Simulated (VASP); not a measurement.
FePF2:

```
P F Fe
1.0
     3.09539    0.06023   -0.03975
    -1.49553    2.58572   -0.03007
    -1.61137    0.72423    6.39104
P F Fe
1 2 1
Direct
  0.97043 0.99818 0.99739
  0.05393 0.84401 0.31185
  0.88767 0.12004 0.65811
  0.54175 0.56873 0.49584
```

Base run:

- Program: VASP 6.6.1
- Functional: r2SCAN
- Potentials or basis: VASP PAW PBE potentials, release 64 (P, F, Fe)
- Cutoff: 520 eV
- k mesh: 7 × 7 × 3, shifted
- Occupations: fermi-dirac, width 0.1 eV
- Spin: no spin polarisation
- Hubbard terms: Fe d U = 5.04 eV

Its results: pressure 5.4 GPa; largest force 2.929 eV/Å.

Question: The run is repeated on the same cell with these changes: spin from no spin polarisation to collinear spin, ferromagnetic start; further incar settings from ALGO = Normal; EDIFF = 1e-06; NBANDS = 22 to ALGO = Normal; EDIFF = 1e-06. What comes out?

Answer: Pressure 13.2 GPa; net moment 3.78 μB per cell; site moments P -0.01; F +0.04, +0.05; Fe +3.69 μB; largest force 2.621 eV/Å.

Caveats: the PAW data sets were made with another functional, which shifts forces and pressure a little; an odd number of electrons without spin polarisation forces a metal (some runs); a magnetic or distorted state may lie lower (some runs); U without spin polarisation on a metal has little footing (some runs); a cell with one magnetic atom can't hold antiferromagnetic order, which such compounds often take (some runs); tetrahedron occupations give inexact forces and stress in metals (some runs).

Run times: of two timed runs behind this (r2SCAN+U single point; inputs of 4 atoms), the shorter took 2.6 min of wall time and the longer 11 min, on one MPI rank of AMD EPYC 9R45 (Zen 5). Launch command: `mpirun -np 1 vasp_std > vasp.out`. The hosts were shared with other jobs, which can slow a run.
